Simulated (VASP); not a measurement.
# MgS (I4/mmm) in VASP: further runs

Runs on MgS. Level: PBE. Tasks: single point.

All numbers are computed with VASP 6.6.1; they aren't measurements. Logs are shortened: lines on timing, memory, paths and dates and some standing lists are left out, and cuts for length are marked.

## (1) The cell of the first run

Symmetry: I4/mmm, No. 139, tetragonal system. Conventional cell: a = 3.686 Å, b = 3.686 Å, c = 5.243 Å, α = 90.00°, β = 90.00°, γ = 90.00°. Within 3.4 Å of Mg (site symmetry 4/mmm) lie 6 S at 2.61 to 2.62 Å. Within 3.4 Å of S (site symmetry 4/mmm) lie 6 Mg at 2.61 to 2.62 Å.

## (2) Single point, PBE

Contents of INCAR:

```
  PREC = Accurate
  ENCUT = 600
  EDIFF = 1E-6
  ISMEAR = 0
  SIGMA = 0.1
  LREAL = False
  LASPH = True
  NELM = 120
  ALGO = Normal
  ISIF = 2
  LWAVE = False
  LCHARG = True
  GGA = PE
  LELF = True
  LVHAR = True
  NBANDS = 16
  GGA_COMPAT = False
```

Contents of KPOINTS:

```
regular mesh
0
Gamma
  6 6 4
```

Contents of POSCAR:

```
MgS
1.0
    3.6856605868      0.0000000000      0.0000000000
    0.0000000000      3.6856605868      0.0000000000
    0.0000000000      0.0000000000      5.2433659552
Mg S
2 2
Direct
    0.0000000000      0.0000000000      0.0000000000
    0.5000000000      0.5000000000      0.5000000000
    0.5000000000      0.5000000000      0.0000000000
    0.0000000000      0.0000000000      0.5000000000
```

Potentials or basis: VASP PAW PBE potentials, release 64 (Mg, S).

Command:

```console
> cat potpaw_PBE.64/Mg/POTCAR potpaw_PBE.64/S/POTCAR > POTCAR
> mpirun -np 1 vasp_std > vasp.out
```

OUTCAR:

```text
PREC = Accurate
   ENCUT = 600
   EDIFF = 1E-6
   ISMEAR = 0
   LREAL = False
   LASPH = True
   NELM = 120
   ISIF = 2
   GGA = PE

 ion  position               nearest neighbor table
   1  0.000  0.000  0.000-   3 2.61   3 2.61   3 2.61   3 2.61   4 2.62   4 2.62
   2  0.500  0.500  0.500-   4 2.61   4 2.61   4 2.61   4 2.61   3 2.62   3 2.62
   3  0.500  0.500  0.000-   1 2.61   1 2.61   1 2.61   1 2.61   2 2.62   2 2.62
   4  0.000  0.000  0.500-   2 2.61   2 2.61   2 2.61   2 2.61   1 2.62   1 2.62

  LATTYP: Found a simple tetragonal cell.
 ALAT       =     3.6856605868
 C/A-ratio  =     1.4226393971

  Lattice vectors:

 A1 = (   3.6856605868,   0.0000000000,   0.0000000000)
 A2 = (   0.0000000000,   3.6856605868,   0.0000000000)
 A3 = (   0.0000000000,   0.0000000000,   5.2433659552)

Analysis of symmetry for initial positions (statically):
=====================================================================
 Subroutine PRICEL returns following result:

  LATTYP: Found a body centered tetragonal cell.
 ALAT       =     3.6856605868
 C/A-ratio  =     1.4226393971

  Lattice vectors:

 A1 = (   1.8428302934,  -1.8428302934,  -2.6216829776)
 A2 = (  -1.8428302934,   1.8428302934,  -2.6216829776)
 A3 = (   1.8428302934,   1.8428302934,   2.6216829776)

   2 primitive cells build up your supercell.

 Routine SETGRP: Setting up the symmetry group for a
 simple tetragonal supercell.

 Subroutine GETGRP returns: Found 16 space group operations
 (whereof 16 operations were pure point group operations)
 out of a pool of 16 trial point group operations.

The static configuration has the point symmetry D_4h.

Analysis of symmetry for dynamics (positions and initial velocities):
=====================================================================
 Subroutine PRICEL returns following result:

  LATTYP: Found a body centered tetragonal cell.
 ALAT       =     3.6856605868
 C/A-ratio  =     1.4226393971

  Lattice vectors:

 A1 = (   1.8428302934,  -1.8428302934,  -2.6216829776)
 A2 = (  -1.8428302934,   1.8428302934,  -2.6216829776)
 A3 = (   1.8428302934,   1.8428302934,   2.6216829776)

   2 primitive cells build up your supercell.

 Routine SETGRP: Setting up the symmetry group for a
 simple tetragonal supercell.

 Subroutine GETGRP returns: Found 16 space group operations
 (whereof 16 operations were pure point group operations)
 out of a pool of 16 trial point group operations.

The dynamic configuration has the point symmetry D_4h.

 Subroutine INISYM returns: Found 16 space group operations
 (whereof 16 operations are pure point group operations),
 and found     2 'primitive' translations

----------------------------------------------------------------------------------------

                                     Primitive cell

  volume of cell :      35.6132

  direct lattice vectors                    reciprocal lattice vectors
     1.842830293 -1.842830293 -2.621682978     0.271321782  0.000000000 -0.190717186
    -1.842830293  1.842830293 -2.621682978     0.000000000  0.271321782 -0.190717186
     1.842830293  1.842830293  2.621682978     0.271321782  0.271321782  0.000000000

  length of vectors
     3.696656410  3.696656410  3.696656410     0.331645224  0.331645224  0.383706945

  position of ions in fractional coordinates (direct lattice)
     0.000000000  0.000000000  0.000000000
     0.500000000  0.500000000  0.000000000

  ion indices of the primitive-cell ions
   primitive index   ion index
                 1           1
                 2           4

----------------------------------------------------------------------------------------

 KPOINTS: regular mesh

Automatic generation of k-mesh.
 Grid dimensions read from file:
 generate k-points for:    6    6    4

 Generating k-lattice:

  Cartesian coordinates                     Fractional coordinates (reciprocal lattice)
     0.045220297  0.000000000  0.000000000     0.166666667  0.000000000  0.000000000
     0.000000000  0.045220297  0.000000000     0.000000000  0.166666667  0.000000000
     0.000000000  0.000000000  0.047679296     0.000000000  0.000000000  0.250000000

  Length of vectors
     0.045220297  0.045220297  0.047679296

  Shift w.r.t. Gamma in fractional coordinates (k-lattice)
     0.000000000  0.000000000  0.000000000

 Subroutine IBZKPT returns following result:
 ===========================================

 Found     30 irreducible k-points:

 Following reciprocal coordinates:
            Coordinates               Weight
  0.000000  0.000000  0.000000      1.000000
  0.166667  0.000000  0.000000      4.000000
  0.333333  0.000000  0.000000      4.000000
  0.500000  0.000000  0.000000      2.000000
  0.166667  0.166667  0.000000      4.000000
  0.333333  0.166667  0.000000      8.000000
[... 16 lines left out ...]
  0.333333  0.000000  0.500000      4.000000
  0.500000  0.000000  0.500000      2.000000
 [... further k-points ...]
   k-points           NKPTS =     30   k-points in BZ     NKDIM =     30   number of bands    NBANDS=     16
   number of dos      NEDOS =    301   number of ions     NIONS =      4
   total plane-waves  NPLWV =  37800
   dimension x,y,z NGX =    30 NGY =   30 NGZ =   42
   dimension x,y,z NGXF=    60 NGYF=   60 NGZF=   84
   ions per type =               2   2
   NGX,Y,Z   is equivalent  to a cutoff of  13.53, 13.53, 13.32 a.u.
   NGXF,Y,Z  is equivalent  to a cutoff of  27.06, 27.06, 26.63 a.u.
 SYSTEM =  unknown system
   PREC   = accura    normal or accurate (medium, high low for compatibility)
   ISTART =      0    job   : 0-new  1-cont  2-samecut
   ICHARG =      2    charge: 1-file 2-atom 10-const
   ISPIN  =      1    spin polarized calculation?
   LNONCOLLINEAR =      F non collinear calculations
   LSORBIT =      F    spin-orbit coupling
   LASPH  =      T    aspherical Exc in radial PAW
   ENCUT  =  600.0 eV  44.10 Ry    6.64 a.u.   7.36  7.36 10.47*2*pi/ulx,y,z
   NELM   =    120;   NELMIN=  2; NELMDL= -5     # of ELM steps
   EDIFF  = 0.1E-05   stopping-criterion for ELM
   LREAL  =      F    real-space projection
   EDIFFG = 0.1E-04   stopping-criterion for IOM
   NSW    =      0    number of steps for IOM
   IBRION =     -1    ionic relax: 0-MD 1-quasi-New 2-CG
   NFREE  =      0    steps in history (QN), initial steepest desc. (CG)
   ISIF   =      2    stress and relaxation
   ISYM   =      2    0-nonsym 1-usesym 2-fastsym
   POTIM  = 0.5000    time-step for ionic-motion
   TEBEG  =    0.0;   TEEND  =   0.0 temperature during run
   PSTRESS=    0.0 pullay stress
   NELECT =      16.0000    total number of electrons
   NUPDOWN=      -1.0000    fix difference up-down
   EMIN   =  10.00;   EMAX   =-10.00  energy-range for DOS
   EFERMI =   0.00;   METHOD = LEGACY
   ISMEAR =     0;   SIGMA  =   0.10  broadening in eV -4-tet -1-fermi 0-gaus
   EFERMI_NEDOS =   21; number of points for ismear=-14 and -15
   IALGO  =     38    algorithm
   IMIX   =      4    mixing-type and parameters
     AMIX     =   0.40;   BMIX     =  1.00
     AMIX_MAG =   1.60;   BMIX_MAG =  1.00
  volume/ion in A,a.u.               =      17.81       120.16
  Fermi-wavevector in a.u.,A,eV,Ry     =   0.995179  1.880616 13.474955  0.990381
  Thomas-Fermi vector in A             =   2.127181
   LORBIT       =      0    0 simple, 1 ext, 2 COOP (PROOUT), +10 PAW based schemes
   GGA     = PE    functional components
   LHFCALC =     F    Hartree Fock is set to
   AEXX    =    0.0000 exact exchange contribution
   IVDW    =     0    specifies the selected vdW correction
   LEPSILON=     F    determine dielectric tensor
   LRPA    =     F    only Hartree local field effects (RPA)
 non-spin polarized calculation
 Gauss-broadening in eV      SIGMA  =   0.10
  energy-cutoff  :      600.00
  volume of cell :       71.23
 maximum number of plane-waves:      2405
 NGX is ok and might be reduce to    30

 number of electron      16.0000001 magnetization

 Free energy of the ion-electron system (eV)
  ---------------------------------------------------
  ext. energy  EPLUGINS =         0.00000000
  ---------------------------------------------------
  free energy    TOTEN  =       -17.00469900 eV

  energy without entropy =      -17.00469900  energy(sigma->0) =      -17.00469900

 E-fermi :   4.0944     XC(G=0):  -9.6422

 val. band max:        3.6438200994   @ k =   0.0000   0.0000   0.0000
 cond. band min:       6.3677063457   @ k =   0.5000   0.5000   0.0000
 fundamental gap:      2.7238862462
 Fermi energy:         4.0943617698

 k-point     1 :       0.0000    0.0000    0.0000
  band No.  band energies     occupation
      1      -8.9769      2.00000
      2      -7.3520      2.00000
      3      -0.5118      2.00000
      4       1.9867      2.00000
      5       1.9867      2.00000
      6       3.6184      2.00000
[... 8 lines left out ...]
     15      13.9225      0.00000
     16      14.0035      0.00000

 k-point     2 :       0.1667    0.0000    0.0000
  band No.  band energies     occupation
      1      -8.8009      2.00000
      2      -7.3363      2.00000
      3      -0.2883      2.00000
      4       1.0997      2.00000
      5       2.1322      2.00000
      6       2.5176      2.00000
[... 8 lines left out ...]
     15      12.7817      0.00000
     16      13.7349      0.00000

 k-point     3 :       0.3333    0.0000    0.0000
  band No.  band energies     occupation
      1      -8.3318      2.00000
      2      -7.4083      2.00000
      3       0.0343      2.00000
      4       0.3588      2.00000
      5       0.9192      2.00000
      6       2.4532      2.00000
[... 8 lines left out ...]
     15      12.4954      0.00000
     16      12.8093      0.00000

 k-point     4 :       0.5000    0.0000    0.0000
  band No.  band energies     occupation
      1      -7.7689      2.00000
      2      -7.7689      2.00000
      3      -0.0508      2.00000
      4      -0.0508      2.00000
      5       1.3419      2.00000
      6       1.3419      2.00000
[... 8 lines left out ...]
     15      11.5627      0.00000
     16      11.5627      0.00000

 k-point     5 :       0.1667    0.1667    0.0000
  band No.  band energies     occupation
      1      -8.6324      2.00000
      2      -7.3135      2.00000
      3      -0.0705      2.00000
      4       1.0984      2.00000
      5       1.4426      2.00000
      6       2.0968      2.00000
[... 8 lines left out ...]
     15      12.6897      0.00000
     16      12.7351      0.00000

 k-point     6 :       0.3333    0.1667    0.0000
  band No.  band energies     occupation
      1      -8.1880      2.00000
      2      -7.3575      2.00000
      3       0.1240      2.00000
      4       0.5548      2.00000
      5       0.8186      2.00000
      6       1.8161      2.00000
[... 8 lines left out ...]
     15      12.5886      0.00000
     16      13.2506      0.00000
[... 267 lines left out ...]
 k-point    21 :       0.0000    0.0000    0.5000
  band No.  band energies     occupation
      1      -8.2626      2.00000
      2      -8.2626      2.00000
      3       1.1118      2.00000
      4       1.1118      2.00000
      5       2.6810      2.00000
      6       2.6810      2.00000
[... 8 lines left out ...]
     15      13.8077      0.00000
     16      13.8077      0.00000

 k-point    22 :       0.1667    0.0000    0.5000
  band No.  band energies     occupation
      1      -8.1378      2.00000
      2      -8.1378      2.00000
      3       0.5108      2.00000
      4       0.5108      2.00000
      5       2.6400      2.00000
      6       2.6400      2.00000
[... 8 lines left out ...]
     15      12.4828      0.00000
     16      12.4828      0.00000

 k-point    23 :       0.3333    0.0000    0.5000
  band No.  band energies     occupation
      1      -7.8586      2.00000
      2      -7.8586      2.00000
      3      -0.6224      2.00000
      4      -0.6224      2.00000
      5       2.8639      2.00000
      6       2.8639      2.00000
[... 8 lines left out ...]
     15      13.1610      0.00000
     16      13.1610      0.00000

 k-point    24 :       0.5000    0.0000    0.5000
  band No.  band energies     occupation
      1      -7.6998      2.00000
      2      -7.6998      2.00000
      3      -1.1433      2.00000
      4      -1.1433      2.00000
      5       3.0420      2.00000
      6       3.0420      2.00000
[... 8 lines left out ...]
     15      13.6183      0.00000
     16      13.6183      0.00000

 [... further k-points ...]

------------------------ aborting loop because EDIFF is reached ----------------------------------------

  FORCE on cell =-STRESS in cart. coord.  units (eV):
  Direction    XX          YY          ZZ          XY          YZ          ZX
  --------------------------------------------------------------------------------------
  -------------------------------------------------------------------------------------
  Total        0.1118877      0.1118877     -0.1644888      0.0000000      0.0000000      0.0000000
  in kB        2.5168202      2.5168202     -3.7000370      0.0000000      0.0000000      0.0000000
  external PRESSURE =       0.4445345 kB  Pullay stress =       0.0000000 kB

 VOLUME and BASIS-vectors are now :
 -----------------------------------------------------------------------------
  energy-cutoff  :      600.00
  volume of cell :       71.23
      direct lattice vectors                 reciprocal lattice vectors
     3.685660587  0.000000000  0.000000000     0.271321782  0.000000000  0.000000000
     0.000000000  3.685660587  0.000000000     0.000000000  0.271321782  0.000000000
     0.000000000  0.000000000  5.243365955     0.000000000  0.000000000  0.190717186

 POSITION                                       TOTAL-FORCE (eV/Angst)
 -----------------------------------------------------------------------------------
      0.00000      0.00000      0.00000         0.000000      0.000000      0.000000
      1.84283      1.84283      2.62168        -0.000000     -0.000000      0.000000
      1.84283      1.84283      0.00000        -0.000000     -0.000000     -0.000000
      0.00000      0.00000      2.62168         0.000000      0.000000      0.000000
 -----------------------------------------------------------------------------------
    total drift:                                0.000000      0.000000      0.000000

  FREE ENERGIE OF THE ION-ELECTRON SYSTEM (eV)
  ---------------------------------------------------
  free  energy   TOTEN  =       -17.0046990047 eV

  energy  without entropy=      -17.0046990047  energy(sigma->0) =      -17.00469900
```

Wall time 59 s (1 thread of Intel Xeon 8481C, shared host); peak memory 0.2 GiB.

What came out:

* Free energy: -17.0047 eV
* Pressure: 0.0 GPa
* Band gap on the k mesh: 2.72 eV

## (3) Single point, PBE

Contents of INCAR:

```
SYSTEM = MgS
PREC = Accurate
ENCUT = 600
EDIFF = 1E-6
ISMEAR = 0
SIGMA = 0.02
LREAL = .False.
LASPH = .True.
NELM = 120
ALGO = Normal
ISIF = 2
LWAVE = .False.
LCHARG = .False.
GGA = PE
NBANDS = 16
GGA_COMPAT = .False.
```

Contents of KPOINTS:

```
regular mesh
0
Gamma
  6 6 4
  0 0 0
```

POSCAR: that of step 2 with these lines changed.

```diff
@@ -4,3 +4,3 @@
     0.0000000000      3.6856605868      0.0000000000
-    0.0000000000      0.0000000000      5.2433659552
+    0.0000000000      0.0000000000      5.2412112094
 Mg S
```

Potentials or basis: VASP PAW PBE potentials, release 64 (Mg, S).

Command:

```console
> cat potpaw_PBE.64/Mg/POTCAR potpaw_PBE.64/S/POTCAR > POTCAR
> mpirun -np 1 vasp_std > vasp.out
```

It took 43 s on 1 thread of Intel Xeon 8481C, shared host; peak memory 0.2 GiB.

Results (log left out):

* Free energy: -17.0048 eV
* Pressure: 0.1 GPa
* Band gap on the k mesh: 2.73 eV

Stress tensor (GPa, compression positive):
```
 0.27  0.00  0.00
 0.00  0.27  0.00
 0.00  0.00 -0.31
```

Levels at points of the mesh, in eV from the valence-band top:
| k point | band 4 | band 5 | band 6 | band 7 | band 8 | band 9 | band 10 | band 11 | band 12 | band 13 |
| --- | --- | --- | --- | --- | --- | --- | --- | --- | --- | --- |
| (0.00, 0.00, 0.00) | -1.66 | -1.66 | -0.02 | -0.02 | 0.00 | 2.75 | 3.61 | 4.42 | 7.91 | 7.96 |
| (0.50, 0.00, 0.00) | -3.69 | -2.30 | -2.30 | -0.62 | -0.62 | 5.67 | 5.67 | 7.48 | 7.48 | 7.84 |
| (0.50, 0.50, 0.00) | -4.15 | -1.71 | -1.71 | -1.66 | -1.66 | 2.73 | 2.73 | 4.41 | 4.41 | 11.90 |
| (0.00, 0.00, 0.50) | -2.53 | -0.96 | -0.96 | -0.96 | -0.96 | 4.93 | 4.93 | 5.64 | 5.64 | 8.11 |
| (0.50, 0.00, 0.50) | -4.79 | -0.60 | -0.60 | -0.59 | -0.59 | 4.52 | 4.52 | 6.85 | 6.85 | 6.91 |
| (0.50, 0.50, 0.50) | -3.21 | -3.21 | -3.21 | -2.32 | -2.32 | 5.16 | 5.16 | 7.90 | 7.90 | 7.90 |
